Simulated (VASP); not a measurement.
# TaS2 in VASP: single point with PBE

Aim: the single point of TaS2 with PBE.

Everything below comes from runs of VASP 6.6.1. Logs are shortened: lines on timing, memory, paths and dates and some standing lists are left out, and cuts for length are marked.

### 1 The cell of the first run

The cell holds a slab with vacuum, 3 atoms: a = 3.308 Å, b = 3.308 Å, c = 26.300 Å, α = 90.00°, β = 90.00°, γ = 120.00°.

### 2 Single point, PBE

INCAR reads:

```
PREC = Accurate
ENCUT = 400
EDIFF = 1E-6
ISMEAR = 0
SIGMA = 0.04
LREAL = False
LASPH = True
NELM = 120
ALGO = Normal
ISIF = 2
LWAVE = False
LCHARG = True
LDIPOL = True
IDIPOL = 3
DIPOL = 0.5 0.5 0.340
GGA = PE
LELF = True
LVHAR = True
LVACPOTAV = True
NBANDS = 18
GGA_COMPAT = False
NELMDL = -8
```

KPOINTS reads:

```
Automatic mesh
0
Gamma
  12 12 1
```

POSCAR reads:

```
TaS2
1.0
    3.3077047684      0.0000000000      0.0000000000
   -1.6538523842      2.8645563577      0.0000000000
    0.0000000000      0.0000000000     26.3000000000
S Ta
2 1
Direct
    0.6666666667      0.3333333333      0.2806224925
    0.6666666667      0.3333333333      0.4003318376
    0.3333333333      0.6666666667      0.3404305708
```

Potentials or basis: VASP PAW PBE potentials, release 64 (S, Ta_pv).

The run is started by

```bash
$ cat potpaw_PBE.64/S/POTCAR potpaw_PBE.64/Ta_pv/POTCAR > POTCAR
$ mpirun -np 1 vasp_std > vasp.out
```

OUTCAR:

```text
PREC = Accurate
   ENCUT = 400
   EDIFF = 1E-6
   ISMEAR = 0
   LREAL = False
   LASPH = True
   NELM = 120
   ISIF = 2
   GGA = PE
   NELMDL = -8

 ion  position               nearest neighbor table
   1  0.667  0.333  0.281-   3 2.47   3 2.47   3 2.47
   2  0.667  0.333  0.400-   3 2.48   3 2.48   3 2.48
   3  0.333  0.667  0.340-   1 2.47   1 2.47   1 2.47   2 2.48   2 2.48   2 2.48

  LATTYP: Found a hexagonal cell.
 ALAT       =     3.3077047684
 C/A-ratio  =     7.9511328373

  Lattice vectors:

 A1 = (   3.3077047684,   0.0000000000,   0.0000000000)
 A2 = (  -1.6538523842,   2.8645563577,   0.0000000000)
 A3 = (   0.0000000000,   0.0000000000,  26.3000000000)

Analysis of symmetry for initial positions (statically):
=====================================================================
 Subroutine PRICEL returns:
 Original cell was already a primitive cell.

 Routine SETGRP: Setting up the symmetry group for a
 hexagonal supercell.

 Subroutine GETGRP returns: Found  6 space group operations
 (whereof  6 operations were pure point group operations)
 out of a pool of 24 trial point group operations.

The static configuration has the point symmetry C_3v.

Analysis of symmetry for dynamics (positions and initial velocities):
=====================================================================
 Subroutine PRICEL returns:
 Original cell was already a primitive cell.

 Routine SETGRP: Setting up the symmetry group for a
 hexagonal supercell.

 Subroutine GETGRP returns: Found  6 space group operations
 (whereof  6 operations were pure point group operations)
 out of a pool of 24 trial point group operations.

The dynamic configuration has the point symmetry C_3v.

 Subroutine INISYM returns: Found  6 space group operations
 (whereof  6 operations are pure point group operations),
 and found     1 'primitive' translations

----------------------------------------------------------------------------------------

                                     Primitive cell

  volume of cell :     249.1953

  direct lattice vectors                    reciprocal lattice vectors
     3.307704768  0.000000000  0.000000000     0.302324442  0.174547098  0.000000000
    -1.653852384  2.864556358  0.000000000     0.000000000  0.349094196  0.000000000
     0.000000000  0.000000000 26.300000000     0.000000000  0.000000000  0.038022814

  length of vectors
     3.307704768  3.307704768 26.300000000     0.349094196  0.349094196  0.038022814

  position of ions in fractional coordinates (direct lattice)
     0.666666667  0.333333333  0.280622493
     0.666666667  0.333333333  0.400331838
     0.333333333  0.666666667  0.340430571

  ion indices of the primitive-cell ions
   primitive index   ion index
                 1           1
                 2           2
                 3           3

----------------------------------------------------------------------------------------

 KPOINTS: Automatic mesh

Automatic generation of k-mesh.
 Grid dimensions read from file:
 generate k-points for:   12   12    1

 Generating k-lattice:

  Cartesian coordinates                     Fractional coordinates (reciprocal lattice)
     0.025193704  0.014545592  0.000000000     0.083333333  0.000000000  0.000000000
     0.000000000  0.029091183  0.000000000     0.000000000  0.083333333  0.000000000
     0.000000000  0.000000000  0.038022814     0.000000000  0.000000000  1.000000000

  Length of vectors
     0.029091183  0.029091183  0.038022814

  Shift w.r.t. Gamma in fractional coordinates (k-lattice)
     0.000000000  0.000000000  0.000000000

 Subroutine IBZKPT returns following result:
 ===========================================

 Found     19 irreducible k-points:

 Following reciprocal coordinates:
            Coordinates               Weight
  0.000000  0.000000  0.000000      1.000000
  0.083333 -0.000000  0.000000      6.000000
  0.166667  0.000000  0.000000      6.000000
  0.250000  0.000000  0.000000      6.000000
  0.333333  0.000000  0.000000      6.000000
  0.416667  0.000000  0.000000      6.000000
[... 11 lines left out ...]
  0.333333  0.250000  0.000000     12.000000
  0.333333  0.333333  0.000000      2.000000
   k-points           NKPTS =     19   k-points in BZ     NKDIM =     19   number of bands    NBANDS=     18
   number of dos      NEDOS =    301   number of ions     NIONS =      3
   total plane-waves  NPLWV = 103680
   dimension x,y,z NGX =    24 NGY =   24 NGZ =  180
   dimension x,y,z NGXF=    48 NGYF=   48 NGZF=  360
   ions per type =               2   1
   NGX,Y,Z   is equivalent  to a cutoff of  12.06, 12.06, 11.38 a.u.
   NGXF,Y,Z  is equivalent  to a cutoff of  24.12, 24.12, 22.76 a.u.
 SYSTEM =  unknown system
   PREC   = accura    normal or accurate (medium, high low for compatibility)
   ISTART =      0    job   : 0-new  1-cont  2-samecut
   ICHARG =      2    charge: 1-file 2-atom 10-const
   ISPIN  =      1    spin polarized calculation?
   LNONCOLLINEAR =      F non collinear calculations
   LSORBIT =      F    spin-orbit coupling
   LASPH  =      T    aspherical Exc in radial PAW
   ENCUT  =  400.0 eV  29.40 Ry    5.42 a.u.   5.39  5.39 42.89*2*pi/ulx,y,z
   NELM   =    120;   NELMIN=  2; NELMDL= -8     # of ELM steps
   EDIFF  = 0.1E-05   stopping-criterion for ELM
   LREAL  =      F    real-space projection
   EDIFFG = 0.1E-04   stopping-criterion for IOM
   NSW    =      0    number of steps for IOM
   IBRION =     -1    ionic relax: 0-MD 1-quasi-New 2-CG
   NFREE  =      0    steps in history (QN), initial steepest desc. (CG)
   ISIF   =      2    stress and relaxation
   ISYM   =      2    0-nonsym 1-usesym 2-fastsym
   POTIM  = 0.5000    time-step for ionic-motion
   TEBEG  =    0.0;   TEEND  =   0.0 temperature during run
   PSTRESS=    0.0 pullay stress
   NELECT =      23.0000    total number of electrons
   NUPDOWN=      -1.0000    fix difference up-down
   EMIN   =  10.00;   EMAX   =-10.00  energy-range for DOS
   EFERMI =   0.00;   METHOD = LEGACY
   ISMEAR =     0;   SIGMA  =   0.04  broadening in eV -4-tet -1-fermi 0-gaus
   EFERMI_NEDOS =   21; number of points for ismear=-14 and -15
   IALGO  =     38    algorithm
   IMIX   =      4    mixing-type and parameters
     AMIX     =   0.40;   BMIX     =  1.00
     AMIX_MAG =   1.60;   BMIX_MAG =  1.00
  volume/ion in A,a.u.               =      83.07       560.55
  Fermi-wavevector in a.u.,A,eV,Ry     =   0.739839  1.398094  7.447318  0.547362
  Thomas-Fermi vector in A             =   1.834098
   LORBIT       =      0    0 simple, 1 ext, 2 COOP (PROOUT), +10 PAW based schemes
   GGA     = PE    functional components
   LHFCALC =     F    Hartree Fock is set to
   AEXX    =    0.0000 exact exchange contribution
   IVDW    =     0    specifies the selected vdW correction
   LEPSILON=     F    determine dielectric tensor
   LRPA    =     F    only Hartree local field effects (RPA)
 non-spin polarized calculation
 Gauss-broadening in eV      SIGMA  =   0.04
  energy-cutoff  :      400.00
  volume of cell :      249.20
 maximum number of plane-waves:      4609
 NGX is ok and might be reduce to    24
   NGX = 11   NGY = 11   NGZ = 85

 dipolmoment           0.000000      0.000000     -0.000048 electrons x Angstroem

 number of electron      22.9999989 magnetization

 dipolmoment           0.000000      0.000000      0.000299 electrons x Angstroem

 Free energy of the ion-electron system (eV)
  ---------------------------------------------------
  ext. energy  EPLUGINS =         0.00000000
  ---------------------------------------------------
  free energy    TOTEN  =       -23.20798187 eV

  energy without entropy =      -23.20671616  energy(sigma->0) =      -23.20734901

 E-fermi :  -3.4296     XC(G=0):  -2.8293

 val. band max:       -3.4303570309   @ k =   0.2500   0.0000   0.0000
 cond. band min:      -3.3656081216   @ k =   0.3333   0.1667   0.0000
 fundamental gap:      0.0647489093
 Fermi energy:        -3.4296074361

 k-point     1 :       0.0000    0.0000    0.0000
  band No.  band energies     occupation
      1     -37.9292      2.00000
      2     -37.8073      2.00000
      3     -37.8073      2.00000
      4     -17.4716      2.00000
      5     -15.9316      2.00000
      6      -9.0585      2.00000
[... 10 lines left out ...]
     17       1.3222      0.00000
     18       2.1624      0.00000

 k-point     2 :       0.0833   -0.0000    0.0000
  band No.  band energies     occupation
      1     -37.9250      2.00000
      2     -37.8294      2.00000
      3     -37.8124      2.00000
      4     -17.3713      2.00000
      5     -15.9004      2.00000
      6      -8.9355      2.00000
[... 10 lines left out ...]
     17       1.7556      0.00000
     18       2.2934      0.00000

 k-point     3 :       0.1667    0.0000    0.0000
  band No.  band energies     occupation
      1     -37.9138      2.00000
      2     -37.8892      2.00000
      3     -37.8261      2.00000
      4     -17.0875      2.00000
      5     -15.8120      2.00000
      6      -8.6008      2.00000
[... 10 lines left out ...]
     17       2.4637      0.00000
     18       2.6659      0.00000

 k-point     4 :       0.2500    0.0000    0.0000
  band No.  band energies     occupation
      1     -37.9697      2.00000
      2     -37.8983      2.00000
      3     -37.8449      2.00000
      4     -16.6719      2.00000
      5     -15.6835      2.00000
      6      -8.2442      2.00000
[... 10 lines left out ...]
     17       3.0302      0.00000
     18       3.2416      0.00000

 k-point     5 :       0.3333    0.0000    0.0000
  band No.  band energies     occupation
      1     -38.0489      2.00000
      2     -37.8828      2.00000
      3     -37.8635      2.00000
      4     -16.2127      2.00000
      5     -15.5442      2.00000
      6      -8.5359      2.00000
[... 10 lines left out ...]
     17       3.3102      0.00000
     18       3.9208      0.00000

 k-point     6 :       0.4167    0.0000    0.0000
  band No.  band energies     occupation
      1     -38.1061      2.00000
      2     -37.8771      2.00000
      3     -37.8714      2.00000
      4     -15.8373      2.00000
      5     -15.4341      2.00000
      6      -9.0014      2.00000
[... 10 lines left out ...]
     17       2.5596      0.00000
     18       4.2846      0.00000

 k-point     7 :       0.5000    0.0000    0.0000
  band No.  band energies     occupation
      1     -38.1269      2.00000
      2     -37.8821      2.00000
      3     -37.8672      2.00000
      4     -15.6888      2.00000
      5     -15.3917      2.00000
      6      -9.1844      2.00000
[... 10 lines left out ...]
     17       2.0000      0.00000
     18       4.5287      0.00000

 k-point     8 :       0.0833    0.0833    0.0000
  band No.  band energies     occupation
      1     -37.9173      2.00000
      2     -37.8692      2.00000
      3     -37.8229      2.00000
      4     -17.1791      2.00000
      5     -15.8405      2.00000
      6      -8.7038      2.00000
[... 10 lines left out ...]
     17       2.3075      0.00000
     18       2.5451      0.00000
[... 124 lines left out ...]
     17       3.8981      0.00000
     18       4.2799      0.00000

 k-point    15 :       0.3333    0.1667    0.0000
  band No.  band energies     occupation
      1     -38.0871      2.00000
      2     -37.9234      2.00000
      3     -37.8672      2.00000
      4     -15.7036      2.00000
      5     -15.3779      2.00000
      6      -8.6874      2.00000
[... 10 lines left out ...]
     17       3.1466      0.00000
     18       4.8002      0.00000

 k-point    16 :       0.4167    0.1667    0.0000
  band No.  band energies     occupation
      1     -38.1009      2.00000
      2     -37.9321      2.00000
      3     -37.8636      2.00000
      4     -15.5737      2.00000
      5     -15.3375      2.00000
      6      -8.8017      2.00000
[... 10 lines left out ...]
     17       2.6469      0.00000
     18       5.2227      0.00000

 k-point    17 :       0.2500    0.2500    0.0000
  band No.  band energies     occupation
      1     -38.0683      2.00000
      2     -37.9427      2.00000
      3     -37.8672      2.00000
      4     -15.7085      2.00000
      5     -15.3733      2.00000
      6      -8.4490      2.00000
[... 10 lines left out ...]
     17       3.7143      0.00000
     18       4.6774      0.00000

 k-point    18 :       0.3333    0.2500    0.0000
  band No.  band energies     occupation
      1     -38.0722      2.00000
      2     -37.9746      2.00000
      3     -37.8616      2.00000
      4     -15.5071      2.00000
      5     -15.3046      2.00000
      6      -8.4099      2.00000
[... 10 lines left out ...]
     17       3.2995      0.00000
     18       4.5136      0.00000

 k-point    19 :       0.3333    0.3333    0.0000
  band No.  band energies     occupation
      1     -38.0482      2.00000
      2     -38.0120      2.00000
      3     -37.8595      2.00000
      4     -15.4341      2.00000
      5     -15.2757      2.00000
      6      -8.4025      2.00000
[... 10 lines left out ...]
     17       3.6129      0.00000
     18       3.8902      0.00000

------------------------ aborting loop because EDIFF is reached ----------------------------------------

  FORCE on cell =-STRESS in cart. coord.  units (eV):
  Direction    XX          YY          ZZ          XY          YZ          ZX
  --------------------------------------------------------------------------------------
  -------------------------------------------------------------------------------------
  Total        0.9099278      0.9099278     -0.0120907      0.0000000     -0.0000000      0.0000000
  in kB        5.8502937      5.8502937     -0.0777363      0.0000000     -0.0000000      0.0000000
  external PRESSURE =       3.8742837 kB  Pullay stress =       0.0000000 kB

 VOLUME and BASIS-vectors are now :
 -----------------------------------------------------------------------------
  energy-cutoff  :      400.00
  volume of cell :      249.20
      direct lattice vectors                 reciprocal lattice vectors
     3.307704768  0.000000000  0.000000000     0.302324442  0.174547098  0.000000000
    -1.653852384  2.864556358  0.000000000     0.000000000  0.349094196  0.000000000
     0.000000000  0.000000000 26.300000000     0.000000000  0.000000000  0.038022814

 POSITION                                       TOTAL-FORCE (eV/Angst)
 -----------------------------------------------------------------------------------
      1.65385      0.95485      7.38037        -0.000000      0.000000     -0.018473
      1.65385      0.95485     10.52873         0.000000      0.000000     -0.010381
     -0.00000      1.90970      8.95332         0.000000     -0.000000      0.028854
 -----------------------------------------------------------------------------------
    total drift:                               -0.000000      0.000000      0.000426

  FREE ENERGIE OF THE ION-ELECTRON SYSTEM (eV)
  ---------------------------------------------------
  free  energy   TOTEN  =       -23.2079818707 eV

  energy  without entropy=      -23.2067161558  energy(sigma->0) =      -23.20734901

 vacuum level on the upper side and lower side of the slab         2.463         2.457
```

Wall time 1.9 min (1 thread of Intel Xeon Platinum 8375C at 2.90GHz (Ice Lake), shared host); peak memory 0.32 GiB.

What came out:

- Free energy: -23.2080 eV
- Largest force: 0.029 eV/Å
- Band gap on the k mesh: zero (an odd number of electrons rules out a gap without spin polarisation)

Forces in eV/Å, atoms in the order of the input:
```
S    0.000  0.000 -0.018
S    0.000  0.000 -0.010
Ta   0.000  0.000  0.029
```

Levels at points of the mesh, in eV from the Fermi level:
| k point | band 8 | band 9 | band 10 | band 11 | band 12 | band 13 | band 14 | band 15 |
| --- | --- | --- | --- | --- | --- | --- | --- | --- |
| (0.00, 0.00, 0.00) | -2.34 | -1.61 | -1.21 | -1.21 | 0.95 | 3.33 | 3.33 | 3.38 |
| (0.50, 0.00, 0.00) | -3.81 | -2.85 | -1.62 | -1.17 | -0.28 | 3.74 | 4.11 | 4.49 |

Caveat: spin-orbit coupling is left out, which moves the levels of the heavy elements.
